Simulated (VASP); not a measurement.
# Zn2C (R-3m) in VASP: single point with PBE

Aim: the single point of Zn2C with PBE.

Everything below comes from runs of VASP 6.6.1. Logs are shortened: lines on timing, memory, paths and dates and some standing lists are left out, and cuts for length are marked.

## 1. The cell of the first run

It takes space group R-3m (No. 166, trigonal). The conventional cell has a = 3.536 Å, b = 3.536 Å, c = 9.212 Å, α = 90.00°, β = 90.00°, γ = 120.00°. C (site symmetry -3m) has 8 Zn at 2.18 to 2.30 Å within 2.9 Å. Zn (site symmetry 3m) has 4 C at 2.18 to 2.30 Å and 6 Zn at 2.55 Å within 2.9 Å.

## 2. Single point, PBE (epitaxial 111 strain -3.0%)

The input, INCAR:

```
SYSTEM = Zn2C
  ALGO = Normal
  EDIFF = 1E-6
  ENCUT = 600
  GGA = PE
  GGA_COMPAT = .False.
  ISIF = 2
  ISMEAR = -1
  LASPH = .True.
  LCHARG = .False.
  LREAL = .False.
  LWAVE = .False.
  NBANDS = 21
  NELM = 120
  PREC = Accurate
  SIGMA = 0.02
```

The input, KPOINTS:

```
k-points
0
Gamma
  8 8 8
  0 0 0
```

The input, POSCAR:

```
Zn2C
1.0
    0.1057854386      2.6063960010      2.6063960010
    2.6063960010      0.1057854386      2.6063960010
    2.6063960010      2.6063960010      0.1057854386
C Zn
1 2
Direct
    0.0000000000      0.0000000000      0.0000000000
    0.2500000000      0.2500000000      0.2500000000
    0.7500000000      0.7500000000      0.7500000000
```

Potentials or basis: VASP PAW PBE potentials, release 64 (C, Zn).

Command:

```
cat potpaw_PBE.64/C/POTCAR potpaw_PBE.64/Zn/POTCAR > POTCAR
mpirun -np 1 vasp_std > vasp.out
```

OUTCAR:

```text
SYSTEM = Zn2C
   EDIFF = 1E-6
   ENCUT = 600
   GGA = PE
   ISIF = 2
   ISMEAR = -1
   LASPH = .True.
   LREAL = .False.
   NELM = 120
   PREC = Accurate

 ion  position               nearest neighbor table
   1  0.000  0.000  0.000-   3 2.18   3 2.18   2 2.18   2 2.18   3 2.18   2 2.18   3 2.30   2 2.30

   2  0.250  0.250  0.250-   1 2.18   1 2.18   1 2.18   1 2.30   3 2.55   3 2.55   3 2.55   3 2.55
                             3 2.55   3 2.55
   3  0.750  0.750  0.750-   1 2.18   1 2.18   1 2.18   1 2.30   2 2.55   2 2.55   2 2.55   2 2.55
                             2 2.55   2 2.55

  LATTYP: Found a trigonal (rhomboedric) cell.
 ALAT       =     3.6875182423
 COS(alpha) =     0.5401419773

  Lattice vectors:

 A1 = (   0.1057854386,   2.6063960010,   2.6063960010)
 A2 = (   2.6063960010,   0.1057854386,   2.6063960010)
 A3 = (   2.6063960010,   2.6063960010,   0.1057854386)

Analysis of symmetry for initial positions (statically):
=====================================================================
 Subroutine PRICEL returns:
 Original cell was already a primitive cell.

 Routine SETGRP: Setting up the symmetry group for a
 trigonal (rhombohedral) supercell.

 Subroutine GETGRP returns: Found 12 space group operations
 (whereof 12 operations were pure point group operations)
 out of a pool of 12 trial point group operations.

The static configuration has the point symmetry D_3d.

Analysis of symmetry for dynamics (positions and initial velocities):
=====================================================================
 Subroutine PRICEL returns:
 Original cell was already a primitive cell.

 Routine SETGRP: Setting up the symmetry group for a
 trigonal (rhombohedral) supercell.

 Subroutine GETGRP returns: Found 12 space group operations
 (whereof 12 operations were pure point group operations)
 out of a pool of 12 trial point group operations.

The dynamic configuration has the point symmetry D_3d.

 Subroutine INISYM returns: Found 12 space group operations
 (whereof 12 operations are pure point group operations),
 and found     1 'primitive' translations

----------------------------------------------------------------------------------------

                                     Primitive cell

  volume of cell :      33.2573

  direct lattice vectors                    reciprocal lattice vectors
     0.105785439  2.606396001  2.606396001    -0.203928156  0.195974178  0.195974178
     2.606396001  0.105785439  2.606396001     0.195974178 -0.203928156  0.195974178
     2.606396001  2.606396001  0.105785439     0.195974178  0.195974178 -0.203928156

  length of vectors
     3.687518242  3.687518242  3.687518242     0.344090758  0.344090758  0.344090758

  position of ions in fractional coordinates (direct lattice)
     0.000000000  0.000000000  0.000000000
     0.250000000  0.250000000  0.250000000
     0.750000000  0.750000000  0.750000000

  ion indices of the primitive-cell ions
   primitive index   ion index
                 1           1
                 2           2
                 3           3

----------------------------------------------------------------------------------------

 KPOINTS: k-points

Automatic generation of k-mesh.
 Grid dimensions read from file:
 generate k-points for:    8    8    8

 Generating k-lattice:

  Cartesian coordinates                     Fractional coordinates (reciprocal lattice)
    -0.025491019  0.024496772  0.024496772     0.125000000  0.000000000  0.000000000
     0.024496772 -0.025491019  0.024496772     0.000000000  0.125000000  0.000000000
     0.024496772  0.024496772 -0.025491019     0.000000000  0.000000000  0.125000000

  Length of vectors
     0.043011345  0.043011345  0.043011345

  Shift w.r.t. Gamma in fractional coordinates (k-lattice)
     0.000000000  0.000000000  0.000000000

 Subroutine IBZKPT returns following result:
 ===========================================

 Found     65 irreducible k-points:

 Following reciprocal coordinates:
            Coordinates               Weight
  0.000000  0.000000  0.000000      1.000000
  0.125000  0.000000  0.000000      6.000000
  0.250000  0.000000  0.000000      6.000000
  0.375000  0.000000  0.000000      6.000000
  0.500000  0.000000  0.000000      3.000000
  0.125000  0.125000  0.000000      6.000000
[... 16 lines left out ...]
  0.250000  0.125000  0.125000      6.000000
  0.375000  0.125000  0.125000      6.000000
 [... further k-points ...]
   k-points           NKPTS =     65   k-points in BZ     NKDIM =     65   number of bands    NBANDS=     21
   number of dos      NEDOS =    301   number of ions     NIONS =      3
   total plane-waves  NPLWV =  27000
   dimension x,y,z NGX =    30 NGY =   30 NGZ =   30
   dimension x,y,z NGXF=    60 NGYF=   60 NGZF=   60
   ions per type =               1   2
   NGX,Y,Z   is equivalent  to a cutoff of  13.53, 13.53, 13.53 a.u.
   NGXF,Y,Z  is equivalent  to a cutoff of  27.05, 27.05, 27.05 a.u.
 SYSTEM =  Zn2C
   PREC   = accura    normal or accurate (medium, high low for compatibility)
   ISTART =      0    job   : 0-new  1-cont  2-samecut
   ICHARG =      2    charge: 1-file 2-atom 10-const
   ISPIN  =      1    spin polarized calculation?
   LNONCOLLINEAR =      F non collinear calculations
   LSORBIT =      F    spin-orbit coupling
   LASPH  =      T    aspherical Exc in radial PAW
   ENCUT  =  600.0 eV  44.10 Ry    6.64 a.u.   7.36  7.36  7.36*2*pi/ulx,y,z
   NELM   =    120;   NELMIN=  2; NELMDL= -5     # of ELM steps
   EDIFF  = 0.1E-05   stopping-criterion for ELM
   LREAL  =      F    real-space projection
   EDIFFG = 0.1E-04   stopping-criterion for IOM
   NSW    =      0    number of steps for IOM
   IBRION =     -1    ionic relax: 0-MD 1-quasi-New 2-CG
   NFREE  =      0    steps in history (QN), initial steepest desc. (CG)
   ISIF   =      2    stress and relaxation
   ISYM   =      2    0-nonsym 1-usesym 2-fastsym
   POTIM  = 0.5000    time-step for ionic-motion
   TEBEG  =    0.0;   TEEND  =   0.0 temperature during run
   PSTRESS=    0.0 pullay stress
   NELECT =      28.0000    total number of electrons
   NUPDOWN=      -1.0000    fix difference up-down
   EMIN   =  10.00;   EMAX   =-10.00  energy-range for DOS
   EFERMI =   0.00;   METHOD = LEGACY
   ISMEAR =    -1;   SIGMA  =   0.02  broadening in eV -4-tet -1-fermi 0-gaus
   EFERMI_NEDOS =   21; number of points for ismear=-14 and -15
   IALGO  =     38    algorithm
   IMIX   =      4    mixing-type and parameters
     AMIX     =   0.40;   BMIX     =  1.00
     AMIX_MAG =   1.60;   BMIX_MAG =  1.00
  volume/ion in A,a.u.               =      11.09        74.81
  Fermi-wavevector in a.u.,A,eV,Ry     =   1.545842  2.921217 32.512836  2.389626
  Thomas-Fermi vector in A             =   2.651163
   LORBIT       =      0    0 simple, 1 ext, 2 COOP (PROOUT), +10 PAW based schemes
   GGA     = PE    functional components
   LHFCALC =     F    Hartree Fock is set to
   AEXX    =    0.0000 exact exchange contribution
   IVDW    =     0    specifies the selected vdW correction
   LEPSILON=     F    determine dielectric tensor
   LRPA    =     F    only Hartree local field effects (RPA)
 non-spin polarized calculation
  energy-cutoff  :      600.00
  volume of cell :       33.26
 maximum number of plane-waves:      1124
 NGX is ok and might be reduce to    30

 number of electron      27.9999994 magnetization

 Free energy of the ion-electron system (eV)
  ---------------------------------------------------
  ext. energy  EPLUGINS =         0.00000000
  ---------------------------------------------------
  free energy    TOTEN  =        -9.16968777 eV

  energy without entropy =       -9.16957924  energy(sigma->0) =       -9.16963351

 E-fermi :   5.0389     XC(G=0): -12.2339

 val. band max:        5.0388603441   @ k =   0.0000   0.0000   0.0000
 cond. band min:       5.7227435225   @ k =   0.5000   0.5000   0.0000
 fundamental gap:      0.6838831784
 Fermi energy:         5.0388704825

 k-point     1 :       0.0000    0.0000    0.0000
  band No.  band energies     occupation
      1      -9.4136      2.00000
      2      -3.9654      2.00000
      3      -3.9045      2.00000
      4      -3.9045      2.00000
      5      -3.6855      2.00000
      6      -3.6855      2.00000
[... 13 lines left out ...]
     20      16.2749      0.00000
     21      16.3376      0.00000

 k-point     2 :       0.1250    0.0000    0.0000
  band No.  band energies     occupation
      1      -9.1969      2.00000
      2      -3.9316      2.00000
      3      -3.8979      2.00000
      4      -3.8550      2.00000
      5      -3.6292      2.00000
      6      -3.6183      2.00000
[... 13 lines left out ...]
     20      15.3382      0.00000
     21      15.4112      0.00000

 k-point     3 :       0.2500    0.0000    0.0000
  band No.  band energies     occupation
      1      -8.5968      2.00000
      2      -3.9389      2.00000
      3      -3.7446      2.00000
      4      -3.7158      2.00000
      5      -3.4621      2.00000
      6      -3.4293      2.00000
[... 13 lines left out ...]
     20      14.5348      0.00000
     21      15.1742      0.00000

 k-point     4 :       0.3750    0.0000    0.0000
  band No.  band energies     occupation
      1      -7.8264      2.00000
      2      -3.8405      2.00000
      3      -3.5357      2.00000
      4      -3.5206      2.00000
      5      -3.2106      2.00000
      6      -3.1638      2.00000
[... 13 lines left out ...]
     20      15.4284      0.00000
     21      16.5381      0.00000

 k-point     5 :       0.5000    0.0000    0.0000
  band No.  band energies     occupation
      1      -7.4211      2.00000
      2      -3.6822      2.00000
      3      -3.4008      2.00000
      4      -3.3980      2.00000
      5      -3.0094      2.00000
      6      -2.9533      2.00000
[... 13 lines left out ...]
     20      16.5682      0.00000
     21      17.8131      0.00000
[... 382 lines left out ...]
     20      19.3508      0.00000
     21      20.1479      0.00000

 k-point    22 :       0.1250    0.1250    0.1250
  band No.  band energies     occupation
      1      -9.2229      2.00000
      2      -3.9754      2.00000
      3      -3.8541      2.00000
      4      -3.8541      2.00000
      5      -3.6232      2.00000
      6      -3.6232      2.00000
[... 13 lines left out ...]
     20      15.4998      0.00000
     21      15.7287      0.00000

 k-point    23 :       0.2500    0.1250    0.1250
  band No.  band energies     occupation
      1      -8.8934      2.00000
      2      -3.9969      2.00000
      3      -3.8112      2.00000
      4      -3.7008      2.00000
      5      -3.5878      2.00000
      6      -3.4782      2.00000
[... 13 lines left out ...]
     20      14.8804      0.00000
     21      16.6895      0.00000

 k-point    24 :       0.3750    0.1250    0.1250
  band No.  band energies     occupation
      1      -8.2346      2.00000
      2      -3.9448      2.00000
      3      -3.6563      2.00000
      4      -3.5478      2.00000
      5      -3.4023      2.00000
      6      -3.2475      2.00000
[... 13 lines left out ...]
     20      15.0142      0.00000
     21      16.5064      0.00000

 [... further k-points ...]
[... 5 lines left out ...]
  --------------------------------------------------------------------------------------
  -------------------------------------------------------------------------------------
  Total        2.1315972      2.1315972      2.1315972     -0.5353043     -0.5353043     -0.5353043
  in kB      102.6899901    102.6899901    102.6899901    -25.7883568    -25.7883568    -25.7883568
  external PRESSURE =     102.6899901 kB  Pullay stress =       0.0000000 kB

 VOLUME and BASIS-vectors are now :
 -----------------------------------------------------------------------------
  energy-cutoff  :      600.00
  volume of cell :       33.26
      direct lattice vectors                 reciprocal lattice vectors
     0.105785439  2.606396001  2.606396001    -0.203928156  0.195974178  0.195974178
     2.606396001  0.105785439  2.606396001     0.195974178 -0.203928156  0.195974178
     2.606396001  2.606396001  0.105785439     0.195974178  0.195974178 -0.203928156

 POSITION                                       TOTAL-FORCE (eV/Angst)
 -----------------------------------------------------------------------------------
      0.00000      0.00000      0.00000        -0.000000      0.000000     -0.000000
      1.32964      1.32964      1.32964        -0.014531     -0.014531     -0.014531
      3.98893      3.98893      3.98893         0.014531      0.014531      0.014531
 -----------------------------------------------------------------------------------
    total drift:                               -0.000000      0.000000      0.000000

  FREE ENERGIE OF THE ION-ELECTRON SYSTEM (eV)
  ---------------------------------------------------
  free  energy   TOTEN  =        -9.1696877671 eV

  energy  without entropy=       -9.1695792437  energy(sigma->0) =       -9.16963351
```

Wall time 46 s (1 thread of Intel Xeon 8481C, shared host); peak memory 0.2 GiB.

What came out:

```
Free energy            : -9.1697 eV
Pressure               : 10.3 GPa
Largest force          : 0.025 eV/Å
Band gap on the k mesh : zero (filled and empty bands touch)
```

Forces on the atoms (eV/Å):
```
C    0.000  0.000  0.000
Zn  -0.015 -0.015 -0.015
Zn   0.015  0.015  0.015
```

Levels at points of the mesh, in eV from the Fermi level:
```
           k point  band 10  band 11  band 12  band 13  band 14  band 15  band 16  band 17  band 18  band 19
(0.00, 0.00, 0.00)    -6.95    -6.95    -0.24    -0.19     0.00     0.00     3.55     4.61     4.61     9.69
(0.50, 0.00, 0.00)    -7.74    -7.44    -7.11    -1.36    -1.30     0.72     4.86     5.21     5.91     9.03
(0.50, 0.50, 0.00)    -7.29    -6.97    -5.43    -4.21    -3.69     0.68     1.88     7.37     9.24     9.32
(0.50, 0.50, 0.50)    -7.79    -7.40    -7.33    -0.98    -0.98     1.53     5.65     5.65     5.67     9.61
```

Caveat: the cell differs from its parent crystal (epitaxial 111 strain -3.0%); the cell stands under pressure; the structure was generated, so it needn't be the stable form of Zn2C.

The gap in the log of VASP goes by the Fermi energy; the results here count the filled bands.